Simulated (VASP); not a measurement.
# PbSe (P6_3mc) in VASP: single point with HSE06

Aim: the single point of PbSe with HSE06.

Program: VASP 6.6.1. These are calculated values, not measurements. Logs are shortened: lines on timing, memory, paths and dates and some standing lists are left out, and cuts for length are marked.

### 1 The cell of the first run

The structure is hexagonal, space group P6_3mc (No. 186). Conventional cell: a = 5.174 Å, b = 5.174 Å, c = 6.215 Å, α = 90.00°, β = 90.00°, γ = 120.00°. Pb (site symmetry 3m) has 5 Se at 2.99 to 3.14 Å within 3.9 Å. Within 3.9 Å of Se (site symmetry 3m) lie 5 Pb at 2.99 to 3.14 Å.

### 2 Single point, HSE06

POSCAR

```
PbSe
1.0
    5.1741442664      0.0000000000      0.0000000000
   -2.5870721332      4.4809403775      0.0000000000
    0.0000000000      0.0000000000      6.2147757150
Pb Se
2 2
Direct
    0.3333333333      0.6666666667     -0.0648971074
    0.6666666667      0.3333333333      0.4351028926
    0.3333333333      0.6666666667      0.4398971074
    0.6666666667      0.3333333333      0.9398971074
```

INCAR.step1

```
SYSTEM = PbSe
  PREC = Accurate
  ENCUT = 520
  EDIFF = 1E-5
  ISMEAR = 0
  SIGMA = 0.01
  LREAL = .FALSE.
  LASPH = .TRUE.
  NELM = 80
  ALGO = Normal
  ISIF = 2
  LWAVE = .TRUE.
  LCHARG = .FALSE.
  NBANDS = 28
  GGA = PE
  KPAR = 4
```

INCAR.step2

```
SYSTEM = PbSe
  PREC = Accurate
  ENCUT = 520
  EDIFF = 1E-6
  ISMEAR = 0
  SIGMA = 0.01
  LREAL = .FALSE.
  LASPH = .TRUE.
  NELM = 80
  ALGO = Normal
  ISIF = 2
  LWAVE = .FALSE.
  LCHARG = .FALSE.
  GGA = PE
  LHFCALC = .TRUE.
  HFSCREEN = 0.2079
  PRECFOCK = Normal
  NBANDS = 28
  ISTART = 1
  KPAR = 4
```

KPOINTS

```
regular mesh
0
G
  6 6 2
  0 0 0
```

Potentials or basis: VASP PAW PBE potentials, release 64 (Pb_d, Se).

On the command line:

```console
$ cat potpaw_PBE.64/Pb_d/POTCAR potpaw_PBE.64/Se/POTCAR > POTCAR
$ cp INCAR.step1 INCAR
$ mpirun -np 4 vasp_std > vasp.out
$ cp INCAR.step2 INCAR
$ mpirun -np 4 vasp_std > vasp.out
```

OUTCAR:

```text
SYSTEM = PbSe
   PREC = Accurate
   ENCUT = 520
   EDIFF = 1E-6
   ISMEAR = 0
   LREAL = .FALSE.
   LASPH = .TRUE.
   NELM = 80
   ISIF = 2
   GGA = PE
   LHFCALC = .TRUE.
   HFSCREEN = 0.2079
   PRECFOCK = Normal
   ISTART = 1

 ion  position               nearest neighbor table
   1  0.333  0.667  0.935-   4 2.99   4 2.99   4 2.99   3 3.08   3 3.14
   2  0.667  0.333  0.435-   3 2.99   3 2.99   3 2.99   4 3.08   4 3.14
   3  0.333  0.667  0.440-   2 2.99   2 2.99   2 2.99   1 3.08   1 3.14
   4  0.667  0.333  0.940-   1 2.99   1 2.99   1 2.99   2 3.08   2 3.14

  LATTYP: Found a hexagonal cell.
 ALAT       =     5.1741442664
 C/A-ratio  =     1.2011214599

  Lattice vectors:

 A1 = (   5.1741442664,   0.0000000000,   0.0000000000)
 A2 = (  -2.5870721332,   4.4809403775,   0.0000000000)
 A3 = (   0.0000000000,   0.0000000000,   6.2147757150)

Analysis of symmetry for initial positions (statically):
=====================================================================
 Subroutine PRICEL returns:
 Original cell was already a primitive cell.

 Routine SETGRP: Setting up the symmetry group for a
 hexagonal supercell.

 Subroutine GETGRP returns: Found 12 space group operations
 (whereof  6 operations were pure point group operations)
 out of a pool of 24 trial point group operations.

The static configuration has the point symmetry C_3v.
 The point group associated with its full space group is C_6v.

Analysis of symmetry for dynamics (positions and initial velocities):
=====================================================================
 Subroutine PRICEL returns:
 Original cell was already a primitive cell.

 Routine SETGRP: Setting up the symmetry group for a
 hexagonal supercell.

 Subroutine GETGRP returns: Found 12 space group operations
 (whereof  6 operations were pure point group operations)
 out of a pool of 24 trial point group operations.

The dynamic configuration has the point symmetry C_3v.
 The point group associated with its full space group is C_6v.

 Subroutine INISYM returns: Found 12 space group operations
 (whereof  6 operations are pure point group operations),
 and found     1 'primitive' translations

----------------------------------------------------------------------------------------

                                     Primitive cell

  volume of cell :     144.0898

  direct lattice vectors                    reciprocal lattice vectors
     5.174144266  0.000000000  0.000000000     0.193268674  0.111583721  0.000000000
    -2.587072133  4.480940377  0.000000000     0.000000000  0.223167442  0.000000000
     0.000000000  0.000000000  6.214775715     0.000000000  0.000000000  0.160906853

  length of vectors
     5.174144266  5.174144266  6.214775715     0.223167442  0.223167442  0.160906853

  position of ions in fractional coordinates (direct lattice)
     0.333333333  0.666666667  0.935102893
     0.666666667  0.333333333  0.435102893
     0.333333333  0.666666667  0.439897107
     0.666666667  0.333333333  0.939897107

  ion indices of the primitive-cell ions
   primitive index   ion index
                 1           1
                 2           2
                 3           3
                 4           4

----------------------------------------------------------------------------------------

 KPOINTS: regular mesh

Automatic generation of k-mesh.
 Grid dimensions read from file:
 generate k-points for:    6    6    2

 Generating k-lattice:

  Cartesian coordinates                     Fractional coordinates (reciprocal lattice)
     0.032211446  0.018597287  0.000000000     0.166666667  0.000000000  0.000000000
     0.000000000  0.037194574  0.000000000     0.000000000  0.166666667  0.000000000
     0.000000000  0.000000000  0.080453426     0.000000000  0.000000000  0.500000000

  Length of vectors
     0.037194574  0.037194574  0.080453426

  Shift w.r.t. Gamma in fractional coordinates (k-lattice)
     0.000000000  0.000000000  0.000000000

 Subroutine IBZKPT returns following result:
 ===========================================

 Found     14 irreducible k-points:

 Following reciprocal coordinates:
            Coordinates               Weight
  0.000000  0.000000  0.000000      1.000000
  0.166667 -0.000000  0.000000      6.000000
  0.333333 -0.000000  0.000000      6.000000
  0.500000 -0.000000  0.000000      3.000000
  0.166667  0.166667  0.000000      6.000000
  0.333333  0.166667  0.000000     12.000000
  0.333333  0.333333  0.000000      2.000000
  0.000000  0.000000  0.500000      1.000000
  0.166667 -0.000000  0.500000      6.000000
  0.333333 -0.000000  0.500000      6.000000
  0.500000 -0.000000  0.500000      3.000000
  0.166667  0.166667  0.500000      6.000000
  0.333333  0.166667  0.500000     12.000000
  0.333333  0.333333  0.500000      2.000000
   k-points           NKPTS =     14   k-points in BZ     NKDIM =     72   number of bands    NBANDS=     28
   number of dos      NEDOS =    301   number of ions     NIONS =      4
   total plane-waves  NPLWV =  76800
   dimension x,y,z NGX =    40 NGY =   40 NGZ =   48
   dimension x,y,z NGXF=    80 NGYF=   80 NGZF=   96
   ions per type =               2   2
   NGX,Y,Z   is equivalent  to a cutoff of  12.85, 12.85, 12.84 a.u.
   NGXF,Y,Z  is equivalent  to a cutoff of  25.70, 25.70, 25.68 a.u.
 SYSTEM =  PbSe
   PREC   = accura    normal or accurate (medium, high low for compatibility)
   ISTART =      1    job   : 0-new  1-cont  2-samecut
   ICHARG =      0    charge: 1-file 2-atom 10-const
   ISPIN  =      1    spin polarized calculation?
   LNONCOLLINEAR =      F non collinear calculations
   LSORBIT =      F    spin-orbit coupling
   LASPH  =      T    aspherical Exc in radial PAW
   ENCUT  =  520.0 eV  38.22 Ry    6.18 a.u.   9.62  9.62 11.56*2*pi/ulx,y,z
   NELM   =     80;   NELMIN=  2; NELMDL=  0     # of ELM steps
   EDIFF  = 0.1E-05   stopping-criterion for ELM
   LREAL  =      F    real-space projection
   EDIFFG = 0.1E-04   stopping-criterion for IOM
   NSW    =      0    number of steps for IOM
   IBRION =     -1    ionic relax: 0-MD 1-quasi-New 2-CG
   NFREE  =      0    steps in history (QN), initial steepest desc. (CG)
   ISIF   =      2    stress and relaxation
   ISYM   =      3    0-nonsym 1-usesym 2-fastsym
   POTIM  = 0.5000    time-step for ionic-motion
   TEBEG  =    0.0;   TEEND  =   0.0 temperature during run
   PSTRESS=    0.0 pullay stress
   NELECT =      40.0000    total number of electrons
   NUPDOWN=      -1.0000    fix difference up-down
   EMIN   =  10.00;   EMAX   =-10.00  energy-range for DOS
   EFERMI =   0.00;   METHOD = LEGACY
   ISMEAR =     0;   SIGMA  =   0.01  broadening in eV -4-tet -1-fermi 0-gaus
   EFERMI_NEDOS =   21; number of points for ismear=-14 and -15
   IALGO  =     38    algorithm
   IMIX   =      1    mixing-type and parameters
     AMIX     =   0.40;   BMIX     =  1.00
     AMIX_MAG =   1.60;   BMIX_MAG =  1.00
  volume/ion in A,a.u.               =      36.02       243.09
  Fermi-wavevector in a.u.,A,eV,Ry     =   1.067949  2.018131 15.517644  1.140515
  Thomas-Fermi vector in A             =   2.203581
   LORBIT       =      0    0 simple, 1 ext, 2 COOP (PROOUT), +10 PAW based schemes
   GGA     = PE    functional components
   LHFCALC =     T    Hartree Fock is set to
   PRECFOCK=normal    Normal, Fast or Accurate (Low or Medium for compatibility)
   ENCUT4O =  -1.0   cutoff for four orbital integrals eV
   NKREDX  =     1    reduce k-point grid by
   NKREDY  =     1    reduce k-point grid by
   NKREDZ  =     1    reduce k-point grid by
   AEXX    =    0.2500 exact exchange contribution
   HFSCREEN=    0.2079 screening length (either q_TF or 0.3 A-1)
   HFSCREENC=   0.2079 screening length for correlation (either q_TF or 0.3 A-1)
   ENCUTFOCK=  -1.0 apply spherical cutoff to Coloumb kernel
   IVDW    =     0    specifies the selected vdW correction
   LEPSILON=     F    determine dielectric tensor
   LRPA    =     F    only Hartree local field effects (RPA)
 non-spin polarized calculation
 Gauss-broadening in eV      SIGMA  =   0.01
  energy-cutoff  :      520.00
  volume of cell :      144.09
 maximum number of plane-waves:      3912
 NGX is ok and might be reduce to    40

 number of electron      40.0000003 magnetization

 Free energy of the ion-electron system (eV)
  ---------------------------------------------------
  ext. energy  EPLUGINS =         0.00000000
  ---------------------------------------------------
  free energy    TOTEN  =       -18.73716992 eV

  energy without entropy =      -18.73716992  energy(sigma->0) =      -18.73716992

 E-fermi :   2.8355     XC(G=0):  -6.8762

 val. band max:        2.7896257285   @ k =   0.3333   0.3333   0.5000
 cond. band min:       4.4810057159   @ k =   0.3333   0.3333   0.5000
 fundamental gap:      1.6913799874
 Fermi energy:         2.8355273360

 k-point     1 :       0.0000    0.0000    0.0000
  band No.  band energies     occupation
      1     -15.8865      2.00000
      2     -15.7860      2.00000
      3     -15.7805      2.00000
      4     -15.7805      2.00000
      5     -15.7673      2.00000
      6     -15.7673      2.00000
[... 20 lines left out ...]
     27       9.4276      0.00000
     28       9.8251      0.00000

 k-point     2 :       0.1667   -0.0000    0.0000
  band No.  band energies     occupation
      1     -15.8821      2.00000
      2     -15.7923      2.00000
      3     -15.7819      2.00000
      4     -15.7798      2.00000
      5     -15.7674      2.00000
      6     -15.7664      2.00000
[... 20 lines left out ...]
     27       9.0789      0.00000
     28       9.4712      0.00000

 k-point     3 :       0.3333   -0.0000    0.0000
  band No.  band energies     occupation
      1     -15.8710      2.00000
      2     -15.8089      2.00000
      3     -15.7844      2.00000
      4     -15.7780      2.00000
      5     -15.7649      2.00000
      6     -15.7632      2.00000
[... 306 lines left out ...]
      3     -15.7819      2.00000
      4     -15.7819      2.00000
      5     -15.7711      2.00000
      6     -15.7711      2.00000
[... 20 lines left out ...]
     27       9.9777      0.00000
     28       9.9777      0.00000

 k-point    14 :       0.3333    0.3333    0.5000
  band No.  band energies     occupation
      1     -15.8090      2.00000
      2     -15.8090      2.00000
      3     -15.7851      2.00000
      4     -15.7851      2.00000
      5     -15.7694      2.00000
      6     -15.7694      2.00000
[... 20 lines left out ...]
     27       9.8893      0.00000
     28       9.8893      0.00000

------------------------ aborting loop because EDIFF is reached ----------------------------------------

  FORCE on cell =-STRESS in cart. coord.  units (eV):
  Direction    XX          YY          ZZ          XY          YZ          ZX
  --------------------------------------------------------------------------------------
  -------------------------------------------------------------------------------------
  Total       -0.6397648     -0.6397648      2.9476908      0.0000000      0.0000000      0.0000000
  in kB       -7.1137365     -7.1137365     32.7762560      0.0000000      0.0000000      0.0000000
  external PRESSURE =       6.1829277 kB  Pullay stress =       0.0000000 kB

 VOLUME and BASIS-vectors are now :
 -----------------------------------------------------------------------------
  energy-cutoff  :      520.00
  volume of cell :      144.09
      direct lattice vectors                 reciprocal lattice vectors
     5.174144266  0.000000000  0.000000000     0.193268674  0.111583721  0.000000000
    -2.587072133  4.480940377  0.000000000     0.000000000  0.223167442  0.000000000
     0.000000000  0.000000000  6.214775715     0.000000000  0.000000000  0.160906853

 POSITION                                       TOTAL-FORCE (eV/Angst)
 -----------------------------------------------------------------------------------
     -0.00000      2.98729      5.81145         0.000000     -0.000000     -0.022109
      2.58707      1.49365      2.70407        -0.000000      0.000000     -0.022109
     -0.00000      2.98729      2.73386        -0.000000      0.000000      0.022109
      2.58707      1.49365      5.84125         0.000000     -0.000000      0.022109
 -----------------------------------------------------------------------------------
    total drift:                                0.000001     -0.000001     -0.000949

  FREE ENERGIE OF THE ION-ELECTRON SYSTEM (eV)
  ---------------------------------------------------
  free  energy   TOTEN  =       -18.7371699164 eV

  energy  without entropy=      -18.7371699164  energy(sigma->0) =      -18.73716992
```

Run time: 38 min. Hardware: 4 MPI ranks of Intel Xeon Platinum 8259CL at 2.50GHz (Skylake/Cascade Lake), shared host; peak memory 0.43 GiB.

Results:

```
Free energy            : -18.7372 eV
Pressure               : 0.6 GPa
Largest force          : 0.022 eV/Å
Band gap on the k mesh : 1.69 eV
```

Forces on the atoms (eV/Å):
```
Pb   0.000  0.000 -0.022
Pb   0.000  0.000 -0.022
Se   0.000  0.000  0.022
Se   0.000  0.000  0.022
```

Caveat: the k points lie up to 0.51 Å⁻¹ apart; the structure was generated, so it needn't be the stable form of PbSe; the PAW data sets were made with another functional, which shifts forces and pressure a little; spin-orbit coupling is left out, which moves the levels of the heavy elements. A k mesh can miss the band edges.
